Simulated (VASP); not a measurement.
Input of a VASP 6.6.1 run:

Contents of INCAR:

```
SYSTEM = AlInN2
  PREC = Accurate
  ENCUT = 520
  EDIFF = 1E-6
  ISMEAR = -1
  SIGMA = 0.05
  LREAL = .False.
  LASPH = .True.
  NELM = 120
  ALGO = Normal
  ISIF = 2
  LWAVE = .False.
  LCHARG = .False.
  GGA = PS
  NBANDS = 51
  GGA_COMPAT = .False.
```

The input KPOINTS:

```
regular mesh
0
Gamma
  6 6 1
  0 0 0
```

File POSCAR:

```
AlInN2
1.0
    3.1138161393      0.0000000000      0.0000000000
   -1.5569080697      2.6966438794      0.0000000000
    0.0000000000      0.0000000000     16.8869913902
Al In N
3 3 6
Direct
    0.6666670000      0.3333330000      0.1469930000
    0.6666670000      0.3333330000      0.4442070000
    0.3333330000      0.6666670000      0.2957830000
    0.6666670000      0.3333330000      0.7983030000
    0.3333330000      0.6666670000      0.6139800000
    0.3333330000      0.6666670000      0.9827270000
    0.3333330000      0.6666670000      0.1104640000
    0.3333330000      0.6666670000      0.4067850000
    0.3333330000      0.6666670000      0.7381130000
    0.6666670000      0.3333330000      0.2581160000
    0.6666670000      0.3333330000      0.5540090000
    0.6666670000      0.3333330000      0.9226360000
```

Potentials or basis: VASP PAW PBE potentials, release 64 (Al, In_d, N).

The run is started by

```sh
$ cat potpaw_PBE.64/Al/POTCAR potpaw_PBE.64/In_d/POTCAR potpaw_PBE.64/N/POTCAR > POTCAR
$ mpirun -np 1 vasp_std > vasp.out
```

(1) What does it give for the band gap on the k mesh?

(2) What does it give for the largest force?

(3) Predict the pressure.

Results:

(1) zero (filled and empty bands touch).

(2) 0.022 eV/Å.

(3) 15.2 GPa.

Caveat: the k points lie up to 0.39 Å⁻¹ apart; the PAW data sets were made with another functional, which shifts forces and pressure a little; spin-orbit coupling is left out, which moves the levels of the heavy elements.

The PBEsol single point behind this (12 atoms in its input) took 54 s (wall time) on one MPI rank of Intel Xeon (Emerald Rapids). The host was shared, so the time is rough.
